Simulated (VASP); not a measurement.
# K (P6_3/mmc) in VASP: further runs, part 2 of 2

VASP 6.6.1. Earlier steps stand in the parts before.

## (5) Single point, PBE

This run uses another cell than the first one, of 73.80 Å³/atom.

The input, INCAR:

```
ALGO = Fast
EDIFF = 1E-6
ENCUT = 520
GGA = PE
ISIF = 2
ISMEAR = 0
LASPH = T
LCHARG = F
LREAL = F
LWAVE = F
NBANDS = 26
NELM = 80
PREC = Accurate
SIGMA = 0.1
```

The input, KPOINTS:

```
k-points
0
Gamma
  12 12 4
```

The input, POSCAR:

```
K
1.0
    4.7255216524      0.0000000000      0.0000000000
   -2.3627608262      4.0924217971      0.0000000000
    0.0000000000      0.0000000000     15.2651142572
K
4
Direct
    0.0000000000      0.0000000000      0.0000000000
    0.3333333333      0.6666666667      0.2500000000
    0.0000000000      0.0000000000      0.5000000000
    0.6666666667      0.3333333333      0.7500000000
```

Potentials or basis: VASP PAW PBE potentials, release 64 (K_sv).

Launch:

```console
$ cat potpaw_PBE.64/K_sv/POTCAR > POTCAR
$ mpirun -np 1 vasp_std > vasp.out
```

OUTCAR:

```text
EDIFF = 1E-6
   ENCUT = 520
   GGA = PE
   ISIF = 2
   ISMEAR = 0
   LASPH = T
   LREAL = F
   NELM = 80
   PREC = Accurate

 ion  position               nearest neighbor table
   1  0.000  0.000  0.000-
   2  0.333  0.667  0.250-
   3  0.000  0.000  0.500-
   4  0.667  0.333  0.750-

  LATTYP: Found a hexagonal cell.
 ALAT       =     4.7255216524
 C/A-ratio  =     3.2303553724

  Lattice vectors:

 A1 = (   4.7255216524,   0.0000000000,   0.0000000000)
 A2 = (  -2.3627608262,   4.0924217971,   0.0000000000)
 A3 = (   0.0000000000,   0.0000000000,  15.2651142572)

Analysis of symmetry for initial positions (statically):
=====================================================================
 Subroutine PRICEL returns:
 Original cell was already a primitive cell.

 Routine SETGRP: Setting up the symmetry group for a
[... 170 lines left out ...]
  ext. energy  EPLUGINS =         0.00000000
  ---------------------------------------------------
  free energy    TOTEN  =        -4.20115731 eV

  energy without entropy =       -4.18810527  energy(sigma->0) =       -4.19463129

 E-fermi :  -0.1253     XC(G=0):  -5.6423

 val. band max:       -0.1365237205   @ k =   0.2500   0.2500   0.2500
 cond. band min:      -0.1003516283   @ k =   0.4167   0.0833   0.5000
 fundamental gap:      0.0361720922
 Fermi energy:        -0.1253036542

 k-point     1 :       0.0000    0.0000    0.0000
  band No.  band energies     occupation
      1     -32.2566      2.00000
      2     -32.2550      2.00000
      3     -32.2544      2.00000
      4     -32.2527      2.00000
      5     -15.7747      2.00000
      6     -15.7417      2.00000
[... 685 lines left out ...]
     25       2.5113      0.00000
     26       2.6209      0.00000

 [... further k-points ...]

------------------------ aborting loop because EDIFF is reached ----------------------------------------

  FORCE on cell =-STRESS in cart. coord.  units (eV):
  Direction    XX          YY          ZZ          XY          YZ          ZX
  --------------------------------------------------------------------------------------
  -------------------------------------------------------------------------------------
  Total       -0.0147041     -0.0147041      0.0254695     -0.0000000     -0.0000000      0.0000000
  in kB       -0.0798028     -0.0798028      0.1382296     -0.0000000     -0.0000000      0.0000000
  external PRESSURE =      -0.0071253 kB  Pullay stress =       0.0000000 kB

 VOLUME and BASIS-vectors are now :
 -----------------------------------------------------------------------------
  energy-cutoff  :      520.00
  volume of cell :      295.21
      direct lattice vectors                 reciprocal lattice vectors
     4.725521652  0.000000000  0.000000000     0.211616849  0.122177044  0.000000000
    -2.362760826  4.092421797  0.000000000     0.000000000  0.244354089  0.000000000
     0.000000000  0.000000000 15.265114257     0.000000000  0.000000000  0.065508845

 POSITION                                       TOTAL-FORCE (eV/Angst)
 -----------------------------------------------------------------------------------
      0.00000      0.00000      0.00000        -0.000000      0.000000      0.000000
     -0.00000      2.72828      3.81628        -0.000000      0.000000     -0.000000
      0.00000      0.00000      7.63256         0.000000      0.000000      0.000000
      2.36276      1.36414     11.44884         0.000000     -0.000000     -0.000000
 -----------------------------------------------------------------------------------
    total drift:                               -0.000000      0.000000      0.000000

  FREE ENERGIE OF THE ION-ELECTRON SYSTEM (eV)
  ---------------------------------------------------
  free  energy   TOTEN  =        -4.2011573090 eV

  energy  without entropy=       -4.1881052733  energy(sigma->0) =       -4.19463129
```

OSZICAR:

```text
N       E                     dE             d eps       ncg     rms          rms(c)
DAV:   1     0.258621473320E+03    0.25862E+03   -0.14902E+04  2988   0.111E+03
DAV:   2     0.162471611568E+02   -0.24237E+03   -0.23826E+03  3428   0.316E+02
DAV:   3    -0.324522788530E+01   -0.19492E+02   -0.19342E+02  4688   0.689E+01
DAV:   4    -0.415763264072E+01   -0.91240E+00   -0.91014E+00  4188   0.138E+01
DAV:   5    -0.419834055023E+01   -0.40708E-01   -0.40700E-01  4408   0.238E+00    0.395E+00
RMM:   6    -0.419915838443E+01   -0.81783E-03   -0.98832E-03  3789   0.583E-01    0.245E+00
RMM:   7    -0.420052333325E+01   -0.13649E-02   -0.12785E-02  3891   0.607E-01    0.106E-01
RMM:   8    -0.420097415940E+01   -0.45083E-03   -0.29558E-03  4413   0.275E-01    0.514E-02
RMM:   9    -0.420109418600E+01   -0.12003E-03   -0.64408E-04  5313   0.110E-01    0.364E-02
RMM:  10    -0.420113633167E+01   -0.42146E-04   -0.20079E-04  5475   0.579E-02    0.247E-02
RMM:  11    -0.420114690240E+01   -0.10571E-04   -0.12301E-04  5568   0.357E-02    0.586E-03
RMM:  12    -0.420115128934E+01   -0.43869E-05   -0.37763E-05  5028   0.232E-02    0.540E-03
RMM:  13    -0.420115358259E+01   -0.22933E-05   -0.24999E-05  4692   0.171E-02    0.940E-03
RMM:  14    -0.420115572048E+01   -0.21379E-05   -0.10005E-05  4430   0.134E-02    0.316E-03
RMM:  15    -0.420115690615E+01   -0.11857E-05   -0.74791E-06  3644   0.939E-03    0.161E-03
RMM:  16    -0.420115730902E+01   -0.40287E-06   -0.36257E-06  3158   0.693E-03
   1 F= -.42011573E+01 E0= -.41946313E+01  d E =-.130520E-01
```

Run time: 5.8 min. Hardware: 1 thread of AMD EPYC 9R45 (Zen 5), shared host; peak memory 0.56 GiB.

What came out:

```yaml
Free_energy: -4.2012 eV
Pressure: 0.0 GPa
Band_gap_on_the_k_mesh: zero (bands 18 and 19 overlap by 2.31 eV)
```

## (6) Summary

```tsv
task	cell	k mesh	cutoff (eV)	gap on the mesh (eV)	pressure (GPa)
single point	a = 3.460, b = 3.460, c = 11.303 Å, angles 90.0, 90.0, 120.0°, 4 atoms	6 × 6 × 2	520	none	16.9
single point	a = 4.674, b = 4.674, c = 14.909 Å, angles 90.0, 90.0, 120.0°, 4 atoms	6 × 6 × 2	520	none	0.2
relaxation of cell and atoms	relaxed from a = 3.460, b = 3.460, c = 11.303 Å, angles 90.0, 90.0, 120.0°, 4 atoms	6 × 6 × 2	600	none	0.0
single point	a = 4.726, b = 4.726, c = 15.265 Å, angles 90.0, 90.0, 120.0°, 4 atoms	12 × 12 × 4	520	none	0.0
```

Alike in all rows: level PBE; potentials or basis VASP PAW PBE potentials, release 64 (K_sv); no spin polarisation; smearing gaussian 0.1 eV.

Caveats: the cell stands under pressure (at least some runs); the volume moved by over 15 % at a fixed basis, so the end points are rough (at least some runs).

Absolute energies hang on the potentials; compare differences alone.

The gap in the log of VASP goes by the Fermi energy; the results here count the filled bands.